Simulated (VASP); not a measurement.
# TmI4 (P6mm) in VASP: notebook

TmI4 is run at these levels: PBE; tasks: relaxation of cell and atoms, single point.

All numbers are computed with VASP 6.6.1; they aren't measurements. Logs are shortened: lines on timing, memory, paths and dates and some standing lists are left out, and cuts for length are marked.

### 1 The cell of the first run

It takes space group P6mm (No. 183, hexagonal). Conventional cell: a = 4.820 Å, b = 4.820 Å, c = 10.657 Å, α = 90.00°, β = 90.00°, γ = 120.00°. Tm (site symmetry 6mm) has 12 I at 3.60 to 4.22 Å and 6 Tm at 4.82 Å within 4.9 Å. Within 3.7 Å of I (site symmetry 3m) lie 3 I at 2.78 Å and 3 Tm at 3.60 Å. Within 3.7 Å of I (site symmetry 3m) lie 3 I at 2.78 Å.

The cell was generated, and may not be a known phase.

### 2 Relaxation of cell and atoms, PBE

Contents of INCAR:

```
SYSTEM = TmI4
PREC = Accurate
ENCUT = 500
EDIFF = 1E-7
ISMEAR = 0
SIGMA = 0.2
LREAL = .FALSE.
LASPH = .TRUE.
NELM = 200
ALGO = Normal
ISIF = 3
LWAVE = .FALSE.
LCHARG = .FALSE.
GGA = PE
IBRION = 2
NSW = 36
EDIFFG = -0.08
GGA_COMPAT = .FALSE.
NELMIN = 4
LMAXMIX = 6
```

Contents of KPOINTS:

```
regular mesh
0
G
  4 4 2
  0 0 0
```

Contents of POSCAR:

```
TmI4
1.0
    4.8199046700      0.0000000000      0.0000000000
   -2.4099523400      4.1741598900      0.0000000000
    0.0000000000      0.0000000000     10.6571751200
Tm I
1 4
Direct
    0.0000000000      0.0000000000      0.0953600400
    0.3333333300      0.6666666700      0.3102613900
    0.6666666700      0.3333333300      0.3102613900
    0.3333333300      0.6666666700      0.7982393600
    0.6666666700      0.3333333300      0.7982393600
```

Potentials or basis: VASP PAW PBE potentials, release 64 (Tm_3, I), 4f in core.

On the command line:

```console
cat potpaw_PBE.64/Tm_3/POTCAR potpaw_PBE.64/I/POTCAR > POTCAR
mpirun -np 1 vasp_std > vasp.out
```

OUTCAR:

```text
SYSTEM = TmI4
   PREC = Accurate
   ENCUT = 500
   EDIFF = 1E-7
   ISMEAR = 0
   LREAL = .FALSE.
   LASPH = .TRUE.
   NELM = 200
   ISIF = 3
   GGA = PE
   IBRION = 2
   NSW = 36
   EDIFFG = -0.08
   NELMIN = 4

 ion  position               nearest neighbor table
   1  0.000  0.000  0.095-   2 3.60   3 3.60   3 3.60   2 3.60   3 3.60   2 3.60
   2  0.333  0.667  0.310-   3 2.78   3 2.78   3 2.78   1 3.60   1 3.60   1 3.60
   3  0.667  0.333  0.310-   2 2.78   2 2.78   2 2.78   1 3.60   1 3.60   1 3.60
   4  0.333  0.667  0.798-   5 2.78   5 2.78   5 2.78
   5  0.667  0.333  0.798-   4 2.78   4 2.78   4 2.78

  LATTYP: Found a hexagonal cell.
 ALAT       =     4.8199046700
 C/A-ratio  =     2.2110759133

  Lattice vectors:

 A1 = (   4.8199046700,   0.0000000000,   0.0000000000)
 A2 = (  -2.4099523400,   4.1741598900,   0.0000000000)
 A3 = (   0.0000000000,   0.0000000000,  10.6571751200)

Analysis of symmetry for initial positions (statically):
=====================================================================
 Subroutine PRICEL returns:
 Original cell was already a primitive cell.

 Routine SETGRP: Setting up the symmetry group for a
 hexagonal supercell.

 Subroutine GETGRP returns: Found 12 space group operations
 (whereof 12 operations were pure point group operations)
 out of a pool of 24 trial point group operations.

The static configuration has the point symmetry C_6v.

Analysis of symmetry for dynamics (positions and initial velocities):
=====================================================================
 Subroutine PRICEL returns:
 Original cell was already a primitive cell.

 Routine SETGRP: Setting up the symmetry group for a
 hexagonal supercell.

 Subroutine GETGRP returns: Found 12 space group operations
 (whereof 12 operations were pure point group operations)
 out of a pool of 24 trial point group operations.

The dynamic configuration has the point symmetry C_6v.

 Subroutine INISYM returns: Found 12 space group operations
 (whereof 12 operations are pure point group operations),
 and found     1 'primitive' translations

----------------------------------------------------------------------------------------

                                     Primitive cell

  volume of cell :     214.4123

  direct lattice vectors                    reciprocal lattice vectors
     4.819904670  0.000000000  0.000000000     0.207472983  0.119784583  0.000000000
    -2.409952340  4.174159890  0.000000000     0.000000000  0.239569165  0.000000000
     0.000000000  0.000000000 10.657175120     0.000000000  0.000000000  0.093833496

  length of vectors
     4.819904670  4.819904674 10.657175120     0.239569165  0.239569165  0.093833496

  position of ions in fractional coordinates (direct lattice)
     0.000000000  0.000000000  0.095360040
     0.333333330  0.666666670  0.310261390
     0.666666670  0.333333330  0.310261390
     0.333333330  0.666666670  0.798239360
     0.666666670  0.333333330  0.798239360

  ion indices of the primitive-cell ions
   primitive index   ion index
                 1           1
                 2           2
                 3           3
                 4           4
                 5           5

----------------------------------------------------------------------------------------

 KPOINTS: regular mesh

Automatic generation of k-mesh.
 Grid dimensions read from file:
 generate k-points for:    4    4    2

 Generating k-lattice:

  Cartesian coordinates                     Fractional coordinates (reciprocal lattice)
     0.051868246  0.029946146  0.000000000     0.250000000  0.000000000  0.000000000
     0.000000000  0.059892291  0.000000000     0.000000000  0.250000000  0.000000000
     0.000000000  0.000000000  0.046916748     0.000000000  0.000000000  0.500000000

  Length of vectors
     0.059892291  0.059892291  0.046916748

  Shift w.r.t. Gamma in fractional coordinates (k-lattice)
     0.000000000  0.000000000  0.000000000

 Subroutine IBZKPT returns following result:
 ===========================================

 Found      8 irreducible k-points:

 Following reciprocal coordinates:
            Coordinates               Weight
  0.000000  0.000000  0.000000      1.000000
  0.250000  0.000000  0.000000      6.000000
  0.500000  0.000000  0.000000      3.000000
  0.250000  0.250000  0.000000      6.000000
  0.000000  0.000000  0.500000      1.000000
  0.250000  0.000000  0.500000      6.000000
  0.500000  0.000000  0.500000      3.000000
  0.250000  0.250000  0.500000      6.000000
   k-points           NKPTS =      8   k-points in BZ     NKDIM =      8   number of bands    NBANDS=     22
   number of dos      NEDOS =    301   number of ions     NIONS =      5
   total plane-waves  NPLWV = 103680
   dimension x,y,z NGX =    36 NGY =   36 NGZ =   80
   dimension x,y,z NGXF=    72 NGYF=   72 NGZF=  160
   ions per type =               1   4
   NGX,Y,Z   is equivalent  to a cutoff of  12.42, 12.42, 12.48 a.u.
   NGXF,Y,Z  is equivalent  to a cutoff of  24.83, 24.83, 24.96 a.u.
 SYSTEM =  TmI4
   PREC   = accura    normal or accurate (medium, high low for compatibility)
   ISTART =      0    job   : 0-new  1-cont  2-samecut
   ICHARG =      2    charge: 1-file 2-atom 10-const
   ISPIN  =      1    spin polarized calculation?
   LNONCOLLINEAR =      F non collinear calculations
   LSORBIT =      F    spin-orbit coupling
   LASPH  =      T    aspherical Exc in radial PAW
   ENCUT  =  500.0 eV  36.75 Ry    6.06 a.u.   8.79  8.79 19.43*2*pi/ulx,y,z
   NELM   =    200;   NELMIN=  4; NELMDL= -5     # of ELM steps
   EDIFF  = 0.1E-06   stopping-criterion for ELM
   LREAL  =      F    real-space projection
   EDIFFG = -.8E-01   stopping-criterion for IOM
   NSW    =     36    number of steps for IOM
   IBRION =      2    ionic relax: 0-MD 1-quasi-New 2-CG
   NFREE  =      1    steps in history (QN), initial steepest desc. (CG)
   ISIF   =      3    stress and relaxation
   ISYM   =      2    0-nonsym 1-usesym 2-fastsym
   POTIM  = 0.5000    time-step for ionic-motion
   TEBEG  =    0.0;   TEEND  =   0.0 temperature during run
   PSTRESS=    0.0 pullay stress
   NELECT =      37.0000    total number of electrons
   NUPDOWN=      -1.0000    fix difference up-down
   EMIN   =  10.00;   EMAX   =-10.00  energy-range for DOS
   EFERMI =   0.00;   METHOD = LEGACY
   ISMEAR =     0;   SIGMA  =   0.20  broadening in eV -4-tet -1-fermi 0-gaus
   EFERMI_NEDOS =   21; number of points for ismear=-14 and -15
   IALGO  =     38    algorithm
   IMIX   =      4    mixing-type and parameters
     AMIX     =   0.40;   BMIX     =  1.00
     AMIX_MAG =   1.60;   BMIX_MAG =  1.00
  volume/ion in A,a.u.               =      42.88       289.39
  Fermi-wavevector in a.u.,A,eV,Ry     =   0.911435  1.722362 11.302538  0.830713
  Thomas-Fermi vector in A             =   2.035714
   LORBIT       =      0    0 simple, 1 ext, 2 COOP (PROOUT), +10 PAW based schemes
   GGA     = PE    functional components
   LHFCALC =     F    Hartree Fock is set to
   AEXX    =    0.0000 exact exchange contribution
   IVDW    =     0    specifies the selected vdW correction
   LEPSILON=     F    determine dielectric tensor
   LRPA    =     F    only Hartree local field effects (RPA)
 conjugate gradient relaxation of ions
 non-spin polarized calculation
 Gauss-broadening in eV      SIGMA  =   0.20
  energy-cutoff  :      500.00
  volume of cell :      214.41
 maximum number of plane-waves:      5472
 NGX is ok and might be reduce to    36
   NGX = 17   NGY = 17   NGZ = 39

--------------------------------------- Ionic step        1  -------------------------------------------

 number of electron      36.9999998 magnetization

 Free energy of the ion-electron system (eV)
  ---------------------------------------------------
  ext. energy  EPLUGINS =         0.00000000
  ---------------------------------------------------
  free energy    TOTEN  =        -5.74839264 eV

  energy without entropy =       -5.68647655  energy(sigma->0) =       -5.71743459

------------------------ aborting loop because EDIFF is reached ----------------------------------------

  FORCE on cell =-STRESS in cart. coord.  units (eV):
  Direction    XX          YY          ZZ          XY          YZ          ZX
  --------------------------------------------------------------------------------------
  -------------------------------------------------------------------------------------
  Total       21.3766175     21.3766175     -3.1960686     -0.0000000      0.0000000     -0.0000000
  in kB      159.7349455    159.7349456    -23.8823495     -0.0000002      0.0000000     -0.0000000
  external PRESSURE =      98.5291805 kB  Pullay stress =       0.0000000 kB
[... 98 lines left out ...]
  FREE ENERGIE OF THE ION-ELECTRON SYSTEM (eV)
  ---------------------------------------------------
  free  energy   TOTEN  =        -9.0148501591 eV

  energy  without entropy=       -8.8949527593  energy(sigma->0) =       -8.95490146

[... ionic steps 4 to 22 ...]

--------------------------------------- Ionic step       23  -------------------------------------------

 number of electron      37.0000001 magnetization

------------------------ aborting loop because EDIFF is reached ----------------------------------------

  FORCE on cell =-STRESS in cart. coord.  units (eV):
  Direction    XX          YY          ZZ          XY          YZ          ZX
  --------------------------------------------------------------------------------------
  -------------------------------------------------------------------------------------
  Total       -0.9175098     -0.9175098     -0.4220655      0.0000000      0.0000000      0.0000000
  in kB       -6.1611665     -6.1611665     -2.8342103      0.0000000      0.0000000      0.0000000
  external PRESSURE =      -5.0521811 kB  Pullay stress =       0.0000000 kB
[... 63 lines left out ...]
  energy  without entropy=      -11.5410982653  energy(sigma->0) =      -11.54982580

--------------------------------------- Ionic step       25  -------------------------------------------

 number of electron      37.0000007 magnetization

 Free energy of the ion-electron system (eV)
  ---------------------------------------------------
  ext. energy  EPLUGINS =         0.00000000
  ---------------------------------------------------
  free energy    TOTEN  =       -11.56311514 eV

  energy without entropy =      -11.54587974  energy(sigma->0) =      -11.55449744

 E-fermi :   2.8763     XC(G=0):  -7.4566

 val. band max:        2.7568641675   @ k =   0.0000   0.0000   0.0000
 cond. band min:       2.8791366672   @ k =   0.0000   0.0000   0.5000
 fundamental gap:      0.1222724997
 Fermi energy:         2.8763373263

 k-point     1 :       0.0000    0.0000    0.0000
  band No.  band energies     occupation
      1     -25.6213      2.00000
      2     -25.3519      2.00000
      3     -25.3519      2.00000
      4     -11.5777      2.00000
      5     -10.5056      2.00000
      6      -9.4926      2.00000
[... 221 lines left out ...]
  FREE ENERGIE OF THE ION-ELECTRON SYSTEM (eV)
  ---------------------------------------------------
  free  energy   TOTEN  =       -11.5631151444 eV

  energy  without entropy=      -11.5458797442  energy(sigma->0) =      -11.55449744

 reached required accuracy - stopping structural energy minimisation
```

Run time: 13 min. Hardware: 1 thread of Intel Xeon Platinum 8488C (Sapphire Rapids), shared host; peak memory 0.34 GiB.

What came out:

* Free energy: -11.5631 eV
* Relaxed volume: 46.67 Å³/atom
* Relaxed cell: a = 5.623 Å, b = 5.623 Å, c = 8.521 Å, α = 90.00°, β = 90.00°, γ = 120.00°
* Space group after relaxing (to 0.1 Å): P6mm (No. 183)
* Energy gained by relaxing: 1162.9 meV/atom
* Ionic steps: 25
* Pressure after relaxing: -0.1 GPa
* Largest force after relaxing: 0.052 eV/Å
* Band gap on the k mesh: zero (an odd number of electrons rules out a gap without spin polarisation)

Forces on the atoms (eV/Å):
```
Tm   0.000  0.000  0.052
I    0.000  0.000 -0.034
I    0.000  0.000 -0.034
I    0.000  0.000  0.008
I    0.000  0.000  0.008
```

Stress tensor (GPa, compression positive):
```
-0.09  0.00  0.00
 0.00 -0.09  0.00
 0.00  0.00  0.02
```

The path:
| step | energy change (eV) | largest force (eV/Å) | pressure (GPa) | volume (Å³) |
| --- | --- | --- | --- | --- |
| 1 | 0.0000 | 0.3306 | 9.85 | 214.41 |
| 2 | -3.2504 | 0.9814 | -2.12 | 302.36 |
| 3 | -3.2665 | 0.9776 | -1.56 | 290.72 |
| 4 | -3.2697 | 0.9799 | -1.70 | 293.27 |
| 5 | -4.0549 | 1.1582 | -2.33 | 276.47 |
| 6 | -5.1182 | 0.8115 | -2.81 | 246.70 |
| 7 | -2.7468 | 4.9541 | 10.53 | 179.53 |
| 8 | -5.0120 | 0.8607 | -2.83 | 241.89 |
| 9 | -5.0153 | 0.2298 | -1.03 | 211.81 |
| 10 | -5.0951 | 0.4634 | -2.15 | 224.83 |
| 11 | -5.1997 | 0.1967 | 2.85 | 188.46 |
| 12 | -5.3118 | 0.1377 | 0.30 | 202.27 |
| 13 | -5.5125 | 0.3478 | 0.72 | 202.63 |
| 14 | -5.5526 | 0.4548 | 1.31 | 202.50 |
| 15 | -5.6388 | 0.5427 | 0.04 | 216.89 |
| 16 | -5.6442 | 0.5614 | -0.22 | 220.88 |
| 17 | -5.7255 | 0.3996 | -0.42 | 223.02 |
| 18 | -5.7361 | 0.3138 | -0.49 | 224.15 |
| 19 | -5.7696 | 0.1288 | 0.69 | 218.71 |
| 20 | -5.7710 | 0.1460 | 0.49 | 219.57 |
| 21 | -5.7958 | 0.1301 | 0.37 | 224.25 |
| 22 | -5.8019 | 0.1173 | 0.30 | 228.80 |
| 23 | -5.8055 | 0.1086 | -0.51 | 238.59 |
| 24 | -5.8102 | 0.1121 | -0.18 | 234.32 |
| 25 | -5.8147 | 0.0523 | -0.05 | 233.35 |

Final structure:
```
Tm I
1.0
     5.62338    0.00000    0.00000
    -2.81169    4.86999    0.00000
     0.00000    0.00000    8.52097
Tm I
1 4
Cartesian
  0.0000 0.0000 1.2518
  0.0000 3.2467 2.2209
  2.8117 1.6233 2.2209
  0.0000 3.2467 7.0050
  2.8117 1.6233 7.0050
```

Caveat: the k points lie up to 0.37 Å⁻¹ apart in the final cell, too coarse for converged energies and pressures of a metal; a cell axis changed by over 15 % at a fixed basis, so the end point is rough; spin-orbit coupling is left out, which moves the levels of the heavy elements; this functional lacks dispersion, which binds layers or chains, so the pressure and a relaxed spacing across them are unreliable; the 4f electrons are frozen in the core, so they carry no moment and show no levels; an odd number of electrons without spin polarisation forces a metal; a magnetic or distorted state may lie lower; the run has no spin polarisation; the relaxation stopped at a loose force limit of 0.08 eV/Å, so its end isn't a converged minimum.

### 3 Single point, PBE

This run uses another cell than the first one, of 48.58 Å³/atom.

Contents of INCAR:

```
SYSTEM = TmI4
PREC     = Accurate       ! precision mode
ENCUT    = 500            ! plane-wave cutoff, eV
EDIFF    = 1E-6           ! SCF threshold, eV
ISMEAR   = 0              ! smearing method
SIGMA    = 0.2            ! smearing width, eV
LREAL    = .False.        ! projectors in reciprocal space
LASPH    = .True.         ! aspherical terms in the spheres
NELM     = 200            ! most SCF steps
ALGO     = Normal         ! electronic algorithm
ISIF     = 2              ! what is computed and relaxed
LWAVE    = .False.        ! write WAVECAR
LCHARG   = .True.         ! write CHGCAR
GGA      = PE             ! functional
LELF     = .True.         ! ELF
LVHAR    = .True.       
NBANDS   = 26             ! bands
GGA_COMPAT= .False.      
LMAXMIX  = 6              ! l up to which the mixer works
```

Contents of KPOINTS:

```
regular mesh
0
Gamma
  4 4 2
  0 0 0
```

Contents of POSCAR:

```
TmI4
1.0
    5.5936937348      0.0000000034      0.0000000000
   -2.7968468703      4.8442808736      0.0000000000
    0.0000000000      0.0000000000      8.9638442433
Tm I
1 4
Direct
    0.0000000000      0.0000000000      0.1397439458
    0.3333333333      0.6666666667      0.2502096516
    0.6666666667      0.3333333333      0.2502096516
    0.3333333333      0.6666666667      0.8360991455
    0.6666666667      0.3333333333      0.8360991455
```

Potentials or basis: VASP PAW PBE potentials, release 64 (Tm_3, I), 4f in core.

On the command line:

```console
cat potpaw_PBE.64/Tm_3/POTCAR potpaw_PBE.64/I/POTCAR > POTCAR
mpirun -np 1 vasp_std > vasp.out
```

It took 44 s on 1 thread of AMD EPYC 9R45 (Zen 5), shared host; peak memory 0.32 GiB.

The run converged. Its results:

```
Free energy            : -11.5611 eV
Pressure               : 0.2 GPa
Largest force          : 0.024 eV/Å
Band gap on the k mesh : zero (an odd number of electrons rules out a gap without spin polarisation)
```

Forces in eV/Å, atoms in the order of the input:
```
Tm   0.000  0.000  0.024
I    0.000  0.000  0.005
I    0.000  0.000  0.005
I    0.000  0.000 -0.017
I    0.000  0.000 -0.017
```

Stress tensor (GPa, compression positive):
```
0.35 0.00 0.00
0.00 0.35 0.00
0.00 0.00 0.00
```

Levels at points of the mesh, in eV from the Fermi level:
```csv
k point,band 16,band 17,band 18,band 19,band 20,band 21
"(0.00, 0.00, 0.00)",-2.45,-1.19,-1.19,-0.70,-0.09,1.47
"(0.50, 0.00, 0.00)",-1.88,-1.47,-0.96,0.17,0.53,0.81
"(0.00, 0.00, 0.50)",-2.37,-1.20,-1.20,-0.83,0.00,1.47
"(0.50, 0.00, 0.50)",-1.87,-1.65,-0.96,0.16,0.53,0.82
```

Caveat: spin-orbit coupling is left out, which moves the levels of the heavy elements; this functional lacks dispersion, which binds layers or chains, so the pressure and a relaxed spacing across them are unreliable; the 4f electrons are frozen in the core, so they carry no moment and show no levels; an odd number of electrons without spin polarisation forces a metal; a magnetic or distorted state may lie lower; the run has no spin polarisation.

The gap in the log of VASP goes by the Fermi energy; the results here count the filled bands.